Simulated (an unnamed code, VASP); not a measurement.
## SiC: VASP beside the unnamed code

```
Si C
1.0
     0.00000    2.10602    2.31662
     2.10602    0.00000    2.31662
     2.10602    2.10602    0.00000
Si C
1 1
Direct
  0.00000 0.00000 0.00000
  0.75000 0.75000 0.75000
```

Alike in both runs: task single point; functional r2SCAN; k mesh 12 × 12 × 12; occupations gaussian, width 0.05 eV; no spin polarisation.

|  | VASP | unnamed code |
| --- | --- | --- |
| version | VASP 6.6.1 | unnamed code |
| potentials or method | VASP PAW PBE potentials, release 64 (Si, C) | scalar-relativistic, plane waves, PAW |
| plane-wave cutoff (eV) | 520 | 500 |
| valence electrons in the cell | 8 | 8 |

|  | VASP | unnamed code | unnamed code less VASP |
| --- | --- | --- | --- |
| gap on the k mesh at the Fermi level (eV) | 1.17 | 1.16 | -0.011 |
| least direct gap on the mesh (eV) | 4.98 | 4.97 | -0.014 |
| pressure (GPa) | 0.6 | 0.8 | +0.18 |
| traceless stress, the component that is largest in VASP (GPa) | -21.53 | -21.45 | +0.077 |

VASP's potentials were made for PBE, not for r2SCAN.

How long it took:

|  | VASP | unnamed code |
| --- | --- | --- |
| wall time | not given | 4.8 s |
| run on | 1 core | 1 thread |
| processor | Intel Xeon 6975P-C (Granite Rapids) | Intel Xeon at 2.7 GHz |
| launch command | `mpirun -np 1 vasp_std > vasp.out` | `dft run input.yaml --threads 1 --pin off --max-ram 2560MiB --backend cpu --events-out ev --progress --plain --runs-dir out` |

Each run was timed once on a shared host, so it is rough. A run may also have computed things that aren't shown. The unnamed code was a development build.
